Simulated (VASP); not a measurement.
# KBr (I4mm) in VASP: notebook

The runs below take KBr through single point, with PBE.

Everything below comes from runs of VASP 6.6.1. Logs are shortened: lines on timing, memory, paths and dates and some standing lists are left out, and cuts for length are marked.

## (1) The cell of the first run

The structure is tetragonal, space group I4mm (No. 107). The conventional cell has a = 4.656 Å, b = 4.656 Å, c = 6.585 Å, α = 90.00°, β = 90.00°, γ = 90.00°. K (site symmetry 4mm) has 6 Br at 2.99 to 3.59 Å within 3.9 Å. Within 3.9 Å of Br (site symmetry 4mm) lie 6 K at 2.99 to 3.59 Å.

## (2) Single point, PBE (atom 1 (K) moved by (-0.300, +0.000) A along y and z)

Contents of INCAR:

```
PREC     = Accurate       # precision mode
ENCUT    = 520            # plane-wave cutoff, eV
EDIFF    = 1E-6           # SCF threshold, eV
ISMEAR   = 0              # smearing method
SIGMA    = 0.05           # smearing width, eV
LREAL    = F              # projectors in reciprocal space
LASPH    = T              # aspherical terms in the spheres
NELM     = 60             # most SCF steps
ALGO     = Normal         # electronic algorithm
ISIF     = 2              # what is computed and relaxed
LWAVE    = F              # write WAVECAR
LCHARG   = F              # write CHGCAR
GGA      = PE             # functional
NBANDS   = 15             # bands
```

Contents of KPOINTS:

```
Automatic mesh
0
Gamma
  6 6 6
```

Contents of POSCAR:

```
KBr
1.0
    0.0000000000      3.2925000000      3.2925000000
    3.2925000000      0.0000000000      3.2925000000
    3.2925000000      3.2925000000      0.0000000000
K Br
1 1
Direct
   -0.0455580866      0.0455580866     -0.0455580866
    0.5000000000      0.5000000000      0.5000000000
```

Potentials or basis: VASP PAW PBE potentials, release 64 (K_sv, Br).

Launch:

```bash
cat potpaw_PBE.64/K_sv/POTCAR potpaw_PBE.64/Br/POTCAR > POTCAR
mpirun -np 1 vasp_std > vasp.out
```

OUTCAR:

```text
PREC = Accurate
   ENCUT = 520
   EDIFF = 1E-6
   ISMEAR = 0
   LREAL = F
   LASPH = T
   NELM = 60
   ISIF = 2
   GGA = PE

 ion  position               nearest neighbor table
   1  0.954  0.046  0.954-   2 2.99
   2  0.500  0.500  0.500-   1 2.99

  LATTYP: Found a face centered cubic cell.
 ALAT       =     6.5850000000

  Lattice vectors:

 A1 = (   0.0000000000,   3.2925000000,   3.2925000000)
 A2 = (   3.2925000000,   0.0000000000,   3.2925000000)
 A3 = (   3.2925000000,   3.2925000000,   0.0000000000)

Analysis of symmetry for initial positions (statically):
=====================================================================
 Subroutine PRICEL returns:
 Original cell was already a primitive cell.

 Routine SETGRP: Setting up the symmetry group for a
 face centered cubic supercell.

 Subroutine GETGRP returns: Found  8 space group operations
 (whereof  8 operations were pure point group operations)
 out of a pool of 48 trial point group operations.

The static configuration has the point symmetry C_4v.

Analysis of symmetry for dynamics (positions and initial velocities):
=====================================================================
 Subroutine PRICEL returns:
 Original cell was already a primitive cell.

 Routine SETGRP: Setting up the symmetry group for a
 face centered cubic supercell.

 Subroutine GETGRP returns: Found  8 space group operations
 (whereof  8 operations were pure point group operations)
 out of a pool of 48 trial point group operations.

The dynamic configuration has the point symmetry C_4v.

 Subroutine INISYM returns: Found  8 space group operations
 (whereof  8 operations are pure point group operations),
 and found     1 'primitive' translations

----------------------------------------------------------------------------------------

                                     Primitive cell

  volume of cell :      71.3851

  direct lattice vectors                    reciprocal lattice vectors
     0.000000000  3.292500000  3.292500000    -0.151860289  0.151860289  0.151860289
     3.292500000  0.000000000  3.292500000     0.151860289 -0.151860289  0.151860289
     3.292500000  3.292500000  0.000000000     0.151860289  0.151860289 -0.151860289

  length of vectors
     4.656298154  4.656298154  4.656298154     0.263029735  0.263029735  0.263029735

  position of ions in fractional coordinates (direct lattice)
     0.954441913  0.045558087  0.954441913
     0.500000000  0.500000000  0.500000000

[... 81 lines left out ...]
   NFREE  =      0    steps in history (QN), initial steepest desc. (CG)
   ISIF   =      2    stress and relaxation
   ISYM   =      2    0-nonsym 1-usesym 2-fastsym
   POTIM  = 0.5000    time-step for ionic-motion
   TEBEG  =    0.0;   TEEND  =   0.0 temperature during run
   PSTRESS=    0.0 pullay stress
   NELECT =      16.0000    total number of electrons
   NUPDOWN=      -1.0000    fix difference up-down
   EMIN   =  10.00;   EMAX   =-10.00  energy-range for DOS
   EFERMI =   0.00;   METHOD = LEGACY
   ISMEAR =     0;   SIGMA  =   0.05  broadening in eV -4-tet -1-fermi 0-gaus
   EFERMI_NEDOS =   21; number of points for ismear=-14 and -15
   IALGO  =     38    algorithm
   IMIX   =      4    mixing-type and parameters
     AMIX     =   0.40;   BMIX     =  1.00
     AMIX_MAG =   1.60;   BMIX_MAG =  1.00
  volume/ion in A,a.u.               =      35.69       240.87
  Fermi-wavevector in a.u.,A,eV,Ry     =   0.994441  1.879221 13.454978  0.988913
  Thomas-Fermi vector in A             =   2.126392
   LORBIT       =      0    0 simple, 1 ext, 2 COOP (PROOUT), +10 PAW based schemes
   GGA     = PE    functional components
   LHFCALC =     F    Hartree Fock is set to
   AEXX    =    0.0000 exact exchange contribution
   IVDW    =     0    specifies the selected vdW correction
   LEPSILON=     F    determine dielectric tensor
   LRPA    =     F    only Hartree local field effects (RPA)
 non-spin polarized calculation
 Gauss-broadening in eV      SIGMA  =   0.05
  energy-cutoff  :      520.00
  volume of cell :       71.39
 maximum number of plane-waves:      1948
 NGX is ok and might be reduce to    36

 number of electron      15.9999998 magnetization

 Free energy of the ion-electron system (eV)
  ---------------------------------------------------
  ext. energy  EPLUGINS =         0.00000000
  ---------------------------------------------------
  free energy    TOTEN  =        -6.14674074 eV

  energy without entropy =       -6.14674074  energy(sigma->0) =       -6.14674074

 E-fermi :  -1.4124     XC(G=0):  -7.3856

 val. band max:       -1.7417213434   @ k =   0.0000   0.0000   0.0000
 cond. band min:       2.7348412890   @ k =   0.0000   0.0000   0.0000
 fundamental gap:      4.4765626324
 Fermi energy:        -1.4123655493

 k-point     1 :       0.0000    0.0000    0.0000
  band No.  band energies     occupation
      1     -29.4564      2.00000
      2     -14.0539      2.00000
      3     -12.9351      2.00000
      4     -12.9351      2.00000
      5     -12.9204      2.00000
      6      -1.7452      2.00000
      7      -1.7452      2.00000
      8      -1.7417      2.00000
      9       2.7348      0.00000
     10       5.9458      0.00000
     11       5.9754      0.00000
     12       5.9754      0.00000
     13       6.7510      0.00000
     14       6.9047      0.00000
[... 401 lines left out ...]
      2     -14.1196      2.00000
      3     -12.9980      2.00000
      4     -12.9559      2.00000
      5     -12.7742      2.00000
      6      -2.5912      2.00000
      7      -2.1065      2.00000
      8      -2.0430      2.00000
      9       5.0566      0.00000
     10       5.3832      0.00000
     11       7.0527      0.00000
     12       8.0201      0.00000
     13       8.1877      0.00000
     14       8.3408      0.00000
     15       9.2903      0.00000

 [... further k-points ...]
[... 5 lines left out ...]
  --------------------------------------------------------------------------------------
  -------------------------------------------------------------------------------------
  Total        0.3288834      1.2465891      0.3288834     -0.0000000      0.0000000      0.0000000
  in kB        7.3815086     27.9786364      7.3815086     -0.0000000      0.0000000      0.0000000
  external PRESSURE =      14.2472179 kB  Pullay stress =       0.0000000 kB

 VOLUME and BASIS-vectors are now :
 -----------------------------------------------------------------------------
  energy-cutoff  :      520.00
  volume of cell :       71.39
      direct lattice vectors                 reciprocal lattice vectors
     0.000000000  3.292500000  3.292500000    -0.151860289  0.151860289  0.151860289
     3.292500000  0.000000000  3.292500000     0.151860289 -0.151860289  0.151860289
     3.292500000  3.292500000  0.000000000     0.151860289  0.151860289 -0.151860289

 POSITION                                       TOTAL-FORCE (eV/Angst)
 -----------------------------------------------------------------------------------
      3.29250      6.28500      3.29250         0.000000      0.493852      0.000000
      3.29250      3.29250      3.29250         0.000000     -0.493852      0.000000
 -----------------------------------------------------------------------------------
    total drift:                                0.000000      0.000041      0.000000

  FREE ENERGIE OF THE ION-ELECTRON SYSTEM (eV)
  ---------------------------------------------------
  free  energy   TOTEN  =        -6.1467407442 eV

  energy  without entropy=       -6.1467407442  energy(sigma->0) =       -6.14674074
```

It took 36 s on 1 thread of Intel Xeon Platinum 8375C at 2.90GHz (Ice Lake), shared host; peak memory 0.21 GiB.

What came out:

```
Free energy            : -6.1467 eV
Pressure               : 1.4 GPa
Largest force          : 0.494 eV/Å
Band gap on the k mesh : 4.48 eV
```

Forces on the atoms (eV/Å):
```
K    0.000  0.494  0.000
Br   0.000 -0.494  0.000
```

Stress tensor (GPa, compression positive):
```
0.74 0.00 0.00
0.00 2.80 0.00
0.00 0.00 0.74
```

Caveat: the cell differs from its parent crystal (atom 1 (K) moved by (-0.300, +0.000) A along y and z).

## (3) Single point, PBE (atom 1 (K) moved by (-0.150, +0.000) A along y and z)

Contents of INCAR:

```
ALGO     = Normal         # electronic algorithm
EDIFF    = 1E-6           # SCF threshold, eV
ENCUT    = 520            # plane-wave cutoff, eV
GGA      = PE             # functional
ISIF     = 2              # what is computed and relaxed
ISMEAR   = 0              # smearing method
LASPH    = True           # aspherical terms in the spheres
LCHARG   = False          # write CHGCAR
LREAL    = False          # projectors in reciprocal space
LWAVE    = False          # write WAVECAR
NBANDS   = 15             # bands
NELM     = 100            # most SCF steps
PREC     = Accurate       # precision mode
SIGMA    = 0.05           # smearing width, eV
```

Contents of KPOINTS:

```
k-points
0
Gamma
  6 6 6
```

POSCAR: that of step 2 with these lines changed.

```diff
@@ -8,3 +8,3 @@
 Direct
-   -0.0455580866      0.0455580866     -0.0455580866
+   -0.0227790433      0.0227790433     -0.0227790433
     0.5000000000      0.5000000000      0.5000000000
```

Potentials or basis: VASP PAW PBE potentials, release 64 (K_sv, Br).

Launch:

```bash
cat potpaw_PBE.64/K_sv/POTCAR potpaw_PBE.64/Br/POTCAR > POTCAR
mpirun -np 1 vasp_std > vasp.out
```

Run time: 45 s. Hardware: 1 thread of Intel Xeon Platinum 8375C at 2.90GHz (Ice Lake), shared host; peak memory 0.21 GiB.

Results (log left out):

* Free energy: -6.1976 eV
* Pressure: 1.0 GPa
* Largest force: 0.206 eV/Å
* Band gap on the k mesh: 4.46 eV

Forces on the atoms (eV/Å):
```
K    0.000  0.206  0.000
Br   0.000 -0.206  0.000
```

Stress tensor (GPa, compression positive):
```
0.84 0.00 0.00
0.00 1.33 0.00
0.00 0.00 0.84
```

Levels at points of the mesh, in eV from the valence-band top:
```csv
k point,band 6,band 7,band 8,band 9,band 10,band 11
"(0.00, 0.00, 0.00)",0.00,0.00,0.00,4.46,7.63,7.63
"(0.50, 0.00, 0.00)",-1.18,-0.33,-0.33,6.60,8.25,9.67
"(0.50, 0.50, 0.00)",-0.81,-0.29,-0.28,5.89,7.22,9.40
"(0.50, 0.00, 0.50)",-0.81,-0.28,-0.28,5.87,7.23,9.12
```

Caveat: the cell differs from its parent crystal (atom 1 (K) moved by (-0.150, +0.000) A along y and z).
